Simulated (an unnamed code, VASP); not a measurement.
**Two plane-wave programs on ZnS**

File INCAR:

```
SYSTEM = ZnS
PREC = Accurate
ENCUT = 520
EDIFF = 1E-6
ISMEAR = 0
SIGMA = 0.05
LREAL = .False.
LASPH = .True.
NELM = 60
ALGO = Normal
ISIF = 2
LWAVE = .False.
LCHARG = .False.
GGA = PS
NBANDS = 66
```

KPOINTS

```
Automatic mesh
0
Gamma
  9 9 2
  0 0 0
```

The input POSCAR:

```
ZnS
1.0
    3.7852258349      0.0000000000      0.0000000000
   -1.8926129174      3.2781017321      0.0000000000
    0.0000000000      0.0000000000     18.5748434008
Zn S
6 6
Direct
    0.0000000000      0.0000000000      0.0000277175
    0.0000000000      0.0000000000      0.5000277175
    0.3333333333      0.6666666667      0.1568457412
    0.6666666667      0.3333333333      0.6568457412
    0.6666666667      0.3333333333      0.3332753580
    0.3333333333      0.6666666667      0.8332753580
    0.0000000000      0.0000000000      0.1251125986
    0.0000000000      0.0000000000      0.6251125986
    0.3333333333      0.6666666667      0.2916367831
    0.6666666667      0.3333333333      0.7916367831
    0.6666666667      0.3333333333      0.4581259436
    0.3333333333      0.6666666667      0.9581259436
```

Input for the unnamed code:

```yaml
crystal:
  lattice:
    - [3.7852258349, 0.0, 0.0]
    - [-1.8926129174, 3.2781017321, 0.0]
    - [0.0, 0.0, 18.5748434008]
  atoms:
    - { symbol: Zn, position: [0.0, 0.0, 2.77175e-05] }
    - { symbol: Zn, position: [0.0, 0.0, 0.5000277175] }
    - { symbol: Zn, position: [0.3333333333, 0.6666666667, 0.1568457412] }
    - { symbol: Zn, position: [0.6666666667, 0.3333333333, 0.6568457412] }
    - { symbol: Zn, position: [0.6666666667, 0.3333333333, 0.333275358] }
    - { symbol: Zn, position: [0.3333333333, 0.6666666667, 0.833275358] }
    - { symbol: S, position: [0.0, 0.0, 0.1251125986] }
    - { symbol: S, position: [0.0, 0.0, 0.6251125986] }
    - { symbol: S, position: [0.3333333333, 0.6666666667, 0.2916367831] }
    - { symbol: S, position: [0.6666666667, 0.3333333333, 0.7916367831] }
    - { symbol: S, position: [0.6666666667, 0.3333333333, 0.4581259436] }
    - { symbol: S, position: [0.3333333333, 0.6666666667, 0.9581259436] }
basis:
  ecutwfc: 520.0
kpoints:
  mp_grid: { grid: [9, 9, 2] }
hamiltonian:
  xc: pbesol
scf:
  occupations: { method: gaussian, width: 0.05 }
output:
  forces: true
  stress: true
  eigenvalues: true
  write_density: true
  write_potential: true
  elf: true
  volumetric_format: npy
```

Alike in both runs: task single point; functional PBEsol; k mesh 9 × 9 × 2; occupations gaussian, width 0.05 eV; no spin polarisation.

|  | VASP | unnamed code |
| --- | --- | --- |
| version | VASP 6.6.1 | unnamed code |
| potentials or method | VASP PAW PBE potentials, release 64 (Zn, S) | scalar-relativistic, plane waves, PAW |
| plane-wave cutoff (eV) | 520 | 520 |
| valence electrons in the cell | 108 | 108 |

The unnamed code gave:

```
gap on the k mesh at the Fermi level (eV)                     : 2.01
least direct gap on the mesh (eV)                             : 2.01
pressure (GPa)                                                : 0.4
traceless stress, the component that is largest in VASP (GPa) : -1.34
rms of the force components (eV/Å)                            : 0.316
```

Problem. What did VASP give for the same quantities?

Solution. gap on the k mesh at the Fermi level (eV): 2.02; least direct gap on the mesh (eV): 2.02; pressure (GPa): 0.6; traceless stress, the component that is largest in VASP (GPa): -1.36; rms of the force components (eV/Å): 0.318.

VASP's potentials were made for PBE, not for PBEsol. Atom by atom the forces differ by 0.003 eV/Å (rms over components). With one functional, cell and mesh, what is left measures potentials, basis and numerics.

Cost of the runs:

|  | unnamed code | VASP |
| --- | --- | --- |
| wall time | 21 s | not given |
| run on | 4 threads | 1 core |
| processor | Arm Neoverse V1 | virtual AMD Turin |
| launch command | `dft run input.yaml --threads 4 --pin off --max-ram 8192MiB --backend cpu --events-out ev --progress --plain --runs-dir out` | `mpirun -np 1 vasp_std > vasp.out` |

Each run was timed once on a host shared with other jobs, which can slow it. A time includes anything else that the run computed. The unnamed code was a development build. These times show the scale of the cost.
